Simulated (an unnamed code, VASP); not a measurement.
**TiO2: VASP beside the unnamed code**

The input INCAR:

```
ALGO = Normal ; EDIFF = 1E-7
ENCUT = 520 ; GGA = PE
ISIF = 2 ; ISMEAR = 0
LASPH = True ; LCHARG = True
LELF = True ; LREAL = False
LVHAR = True ; LWAVE = False
NBANDS = 33 ; NELM = 60
PREC = Accurate ; SIGMA = 0.02
```

File KPOINTS:

```
k-points
0
Gamma
  8 8 6
```

POSCAR

```
TiO2
1.0
    2.7060340000     -2.7066550000      0.0000000000
    2.7060340000      2.7066550000      0.0000000000
   -2.6335310000      0.0000000000      4.7966370000
Ti O
2 4
Direct
    0.1341100000      0.8658900000      0.2500000000
    0.8658900000      0.1341100000      0.7500000000
    0.3312210000      0.0887550000      0.6671490000
    0.6687790000      0.9112450000      0.3328510000
    0.9112450000      0.6687790000      0.8328510000
    0.0887550000      0.3312210000      0.1671490000
```

Input for the unnamed code:

```yaml
crystal:
  lattice:
    - [2.706034, -2.706655, 0.0]
    - [2.706034, 2.706655, 0.0]
    - [-2.633531, 0.0, 4.796637]
  atoms:
    - { symbol: Ti, position: [0.13411, 0.86589, 0.25] }
    - { symbol: Ti, position: [0.86589, 0.13411, 0.75] }
    - { symbol: O, position: [0.331221, 0.088755, 0.667149] }
    - { symbol: O, position: [0.668779, 0.911245, 0.332851] }
    - { symbol: O, position: [0.911245, 0.668779, 0.832851] }
    - { symbol: O, position: [0.088755, 0.331221, 0.167149] }
basis:
  ecutwfc: 460
kpoints:
  mp_grid: { grid: [8, 8, 6] }
hamiltonian:
  xc: pbe
scf:
  occupations: { method: gaussian, width: 0.02 }
output:
  forces: true
  stress: true
  eigenvalues: true
```

Alike in both runs: task single point; functional PBE; k mesh 8 × 8 × 6; occupations gaussian, width 0.02 eV; no spin polarisation.

```csv
,VASP,unnamed code
version,VASP 6.6.1,unnamed code
potentials or method,"VASP PAW PBE potentials, release 64 (Ti_sv, O)","scalar-relativistic, plane waves, PAW"
plane-wave cutoff (eV),520,460
valence electrons in the cell,48,48
```

|  | VASP | unnamed code | unnamed code less VASP |
| --- | --- | --- | --- |
| gap on the k mesh at the Fermi level (eV) | 2.05 | 2.07 | +0.022 |
| least direct gap on the mesh (eV) | 2.39 | 2.41 | +0.021 |
| pressure (GPa) | -1.0 | -1.6 | -0.63 |
| traceless stress, the component that is largest in VASP (GPa) | 0.42 | 0.38 | -0.043 |
| rms of the force components (eV/Å) | 0.054 | 0.062 | +0.0085 |

Atom by atom the forces differ by 0.012 eV/Å (rms over components). The functional is the same, so the differences come from potentials, cutoffs and numerics.

Cost of the runs:

- unnamed code: 5.8 s of wall time on 1 thread of an Intel Xeon 6975P-C (Granite Rapids), started by `dft run input.yaml --threads 1 --pin off --max-ram 2560MiB --backend cpu --events-out ev --progress --plain --runs-dir out`.

Each time is that of a single run on a shared host, so it is rough. A run may also have computed things that aren't shown. The unnamed code was a development build. These times show the scale of the cost.
